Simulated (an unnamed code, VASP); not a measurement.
## One calculation of Al4Co3Ni, two programs

```
CELL_PARAMETERS angstrom
-2.74591 2.74591 2.74591
2.74591 -2.74591 2.74591
2.74591 2.74591 -2.74591
ATOMIC_POSITIONS crystal
Al 0.00000 0.50000 0.00000
Al 0.50000 0.00000 0.00000
Al 0.50000 0.50000 0.50000
Al 0.00000 0.00000 0.50000
Ni 0.00000 0.00000 0.00000
Co 0.50000 0.00000 0.50000
Co 0.00000 0.50000 0.50000
Co 0.50000 0.50000 0.00000
```

Alike in both runs: task single point; functional PBE; k mesh 10 × 10 × 10; occupations gaussian, width 0.1 eV; collinear spin.

```csv
,VASP,unnamed code
version,VASP 6.6.1,unnamed code
potentials or method,"VASP PAW PBE potentials, release 64 (Al, Ni, Co)","scalar-relativistic, plane waves, PAW"
plane-wave cutoff (eV),520,420
valence electrons in the cell,49,81
```

The unnamed code gave:

| Property | Result |
| --- | --- |
| gap on the k mesh at the Fermi level (eV) | none |
| net moment per atom (μB) | 0.06 |
| size of the moment on the site where the two differ most (μB) | 0.06 |

Question: Estimate VASP's values.

Answer: gap on the k mesh at the Fermi level (eV): none; net moment per atom (μB): 0.07; size of the moment on the site where the two differ most (μB): 0.05.

Site moments also hang on the region over which each program counts them. A gap of «none» marks a metal or a gap that the smearing closes. VASP's potentials hold 49 valence electrons a cell and the unnamed code's 81, so a difference there can come from the potentials and not from the codes.

Cost of the runs:

|  | VASP | unnamed code |
| --- | --- | --- |
| wall time | not given | 14 s |
| run on | 1 core | 4 threads |
| processor | AMD EPYC 7571 | Arm Neoverse V2 |
| launch command | `mpirun -np 1 vasp_std > vasp.out` | `dft run input.yaml --threads 4 --pin off --max-ram 8192MiB --backend cpu --events-out ev --progress --plain --runs-dir out` |

Each run was timed once on a host shared with other jobs, which can slow it. A time includes anything else that the run computed. The unnamed code was a development build. These times show the scale of the cost.
